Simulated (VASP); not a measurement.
GeSe: single point with PBE

GeSe:

```xyz
8
Lattice="11.2560 0.0000 0.0000 0.0000 3.7872 0.0000 0.0000 0.0000 4.6644" Properties=species:S:1:pos:R:3 pbc="T T T"
Ge    1.4531    0.9468    0.5551
Ge    9.8029    2.8404    4.1093
Ge    4.1749    2.8404    2.8872
Ge    7.0812    0.9468    1.7771
Se    9.5595    0.9468    2.4043
Se    1.6965    2.8404    2.2600
Se    7.3245    2.8404    0.0722
Se    3.9315    0.9468    4.5922
```

| Quantity | Value |
| --- | --- |
| Program | VASP 6.6.1 |
| Task | single point |
| Functional | PBE |
| Potentials or basis | VASP PAW PBE potentials, release 64 (Ge_d, Se) |
| Cutoff | 500 eV |
| k mesh | 2 × 6 × 4 |
| Occupations | gaussian, width 0.1 eV |
| Spin | no spin polarisation |

```
Pressure               : 1.5 GPa
Largest force          : 0.293 eV/Å
Band gap on the k mesh : 0.86 eV
```

Forces in eV/Å, atoms in the order of the input:
```
Ge  -0.220  0.000 -0.193
Ge   0.220  0.000  0.193
Ge   0.220  0.000 -0.193
Ge  -0.220  0.000  0.193
Se   0.154  0.000 -0.199
Se  -0.154  0.000  0.199
Se  -0.154  0.000 -0.199
Se   0.154  0.000  0.199
```

Stress tensor (GPa, compression positive):
```
1.42 0.00 0.00
0.00 1.89 0.00
0.00 0.00 1.20
```

Levels at points of the mesh, in eV from the valence-band top:
| k point | band 36 | band 37 | band 38 | band 39 | band 40 | band 41 | band 42 | band 43 | band 44 | band 45 |
| --- | --- | --- | --- | --- | --- | --- | --- | --- | --- | --- |
| (0.00, 0.00, 0.00) | -1.80 | -1.39 | -0.99 | -0.86 | 0.00 | 0.86 | 2.29 | 2.47 | 2.56 | 2.86 |
| (0.50, 0.00, 0.00) | -1.88 | -1.58 | -1.58 | -0.42 | -0.42 | 2.05 | 2.05 | 2.33 | 2.33 | 3.16 |
| (0.00, 0.50, 0.00) | -2.17 | -1.66 | -1.66 | -1.33 | -1.33 | 1.00 | 1.00 | 1.36 | 1.36 | 2.13 |
| (0.50, 0.50, 0.00) | -2.38 | -1.66 | -1.66 | -1.66 | -1.66 | 1.41 | 1.41 | 1.41 | 1.41 | 2.24 |
| (0.00, 0.00, 0.50) | -1.69 | -1.04 | -1.04 | -0.48 | -0.48 | 1.40 | 1.40 | 2.03 | 2.03 | 2.51 |
| (0.50, 0.00, 0.50) | -1.97 | -0.80 | -0.80 | -0.53 | -0.53 | 1.44 | 1.44 | 1.88 | 1.88 | 2.87 |
| (0.00, 0.50, 0.50) | -3.48 | -1.85 | -1.85 | -1.39 | -1.39 | 2.82 | 2.82 | 2.95 | 2.95 | 4.47 |
| (0.50, 0.50, 0.50) | -3.87 | -1.39 | -1.39 | -1.39 | -1.39 | 2.57 | 2.57 | 2.57 | 2.57 | 4.38 |

Run time: 5.5 min on 1 thread of Oxide Virtual Turin-like Processor (shared host), peak memory 0.34 GiB.

A k mesh can miss the band edges.
